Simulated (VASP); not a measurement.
# Cl: single point with PBE

Crystal: Cl.

```
Cl
1.0
     3.14500   -2.25000    0.00000
     3.14500    2.25000    0.00000
     0.00000    0.00000    8.21000
Cl
4
Cartesian
  3.1450 0.5850 3.2840
  3.1450 1.6650 7.3890
  3.1450 -0.5850 4.9260
  3.1450 -1.6650 0.8210
```

```
Program                : VASP 6.6.1
Task                   : single point
Functional             : PBE
Potentials or basis    : VASP PAW PBE potentials, release 64 (Cl)
Cutoff                 : 520 eV
k mesh                 : 7 × 7 × 4
Occupations            : gaussian, width 0.017 eV
Spin                   : no spin polarisation
Dipole correction      : no
Further INCAR settings : ALGO = Normal; EDIFF = 1e-06; NBANDS = 22
```

```json
{"Pressure": "0.3 GPa", "Largest force": "0.175 eV/Å", "Band gap on the k mesh": "2.54 eV (least direct gap 2.59 eV)"}
```

Forces in eV/Å, atoms in the order of the input:
```
Cl   0.000 -0.160  0.070
Cl   0.000  0.160  0.070
Cl   0.000  0.160 -0.070
Cl   0.000 -0.160 -0.070
```

Stress tensor (GPa, compression positive):
```
 1.20  0.00  0.00
 0.00  0.08  0.00
 0.00  0.00 -0.42
```

Levels at points of the mesh, in eV from the valence-band top:
```
           k point  band 10  band 11  band 12  band 13  band 14  band 15  band 16  band 17  band 18  band 19
(0.00, 0.00, 0.00)    -2.14    -0.69    -0.40    -0.14    -0.05     2.54     3.11     6.94     7.61     8.88
(0.00, 0.00, 0.50)    -2.14    -0.64    -0.64    -0.10    -0.10     2.74     2.74     7.51     7.51     9.70
```

It took 110 s on 1 thread of Intel Xeon 8259CL, on a shared host, peak memory 0.26 GiB.

Caveat: this functional lacks dispersion, which holds the molecules together, so the pressure and a relaxed volume are unreliable. Expect the measured gap to be larger: semilocal functionals such as PBE lack the derivative discontinuity.
